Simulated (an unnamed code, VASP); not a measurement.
This is a calculation of Cu3N for the unnamed code.

File input.yaml:

```yaml
crystal:
  lattice:
    - [3.7555477468, 0.0, 0.0]
    - [0.0, 3.7555477468, 0.0]
    - [0.0, 0.0, 3.7555477468]
  atoms:
    - { symbol: Cu, position: [0.0, 0.0, 0.5] }
    - { symbol: Cu, position: [0.0, 0.5, 0.0] }
    - { symbol: Cu, position: [0.5, 0.0, 0.0] }
    - { symbol: "N", position: [0.0, 0.0, 0.0] }
kpoints:
  mp_grid: { grid: [7, 7, 7] }
scf:
  occupations: { method: fermi_dirac, width: 0.05 }
hamiltonian:
  xc: pbe
  pseudopotentials: { kind: all_electron, lapw: { basis_error: 0.001 } }
output:
  forces: true
  stress: true
  eigenvalues: true
```

Potentials or basis: all-electron LAPW, scalar-relativistic.

The run is started by

```bash
$ dft run input.yaml --threads 2 --pin off --max-ram 6144MiB --backend cpu --events-out ev --progress --plain --runs-dir out
```

Q: Set up the same calculation for VASP 6.6.1. Potentials there: VASP PAW PBE potentials, release 64 (Cu, N).

A: As run (the cutoff follows the program's own potentials):

INCAR

```
SYSTEM = Cu3N
PREC = Accurate
ENCUT = 600
EDIFF = 1E-6
ISMEAR = -1
SIGMA = 0.05
LREAL = .False.
LASPH = .True.
NELM = 120
ALGO = Normal
ISIF = 2
LWAVE = .False.
LCHARG = .False.
GGA = PE
NBANDS = 27
GGA_COMPAT = .False.
```

The input KPOINTS:

```
Automatic mesh
0
Gamma
  7 7 7
  0 0 0
```

File POSCAR:

```
Cu3N
1.0
    3.7555477468      0.0000000000      0.0000000000
    0.0000000000      3.7555477468      0.0000000000
    0.0000000000      0.0000000000      3.7555477468
Cu N
3 1
Direct
    0.0000000000      0.0000000000      0.5000000000
    0.0000000000      0.5000000000      0.0000000000
    0.5000000000      0.0000000000      0.0000000000
    0.0000000000      0.0000000000      0.0000000000
```

Potentials or basis: VASP PAW PBE potentials, release 64 (Cu, N).

The run is started by

```bash
$ cat potpaw_PBE.64/Cu/POTCAR potpaw_PBE.64/N/POTCAR > POTCAR
$ mpirun -np 1 vasp_std > vasp.out
```

Both were run:

|  | VASP | unnamed code | unnamed code less VASP |
| --- | --- | --- | --- |
| gap on the k mesh at the Fermi level (eV) | 0.92 | 0.90 | -0.021 |
| least direct gap on the mesh (eV) | 1.31 | 1.28 | -0.033 |
| pressure (GPa) | 8.2 | 7.4 | -0.86 |

The unnamed code ran all-electron here, and VASP with PAW potentials.

Cost of the runs:

- unnamed code: 21 s of wall time on 2 threads of an Intel Xeon at 2.5 GHz (Skylake/Cascade Lake), started by `dft run input.yaml --threads 2 --pin off --max-ram 6144MiB --backend cpu --events-out ev --progress --plain --runs-dir out`.

Each time is that of a single run on a host shared with other jobs, which can slow it. A time includes anything else that the run computed. The unnamed code was a development build. These times show the scale of the cost.
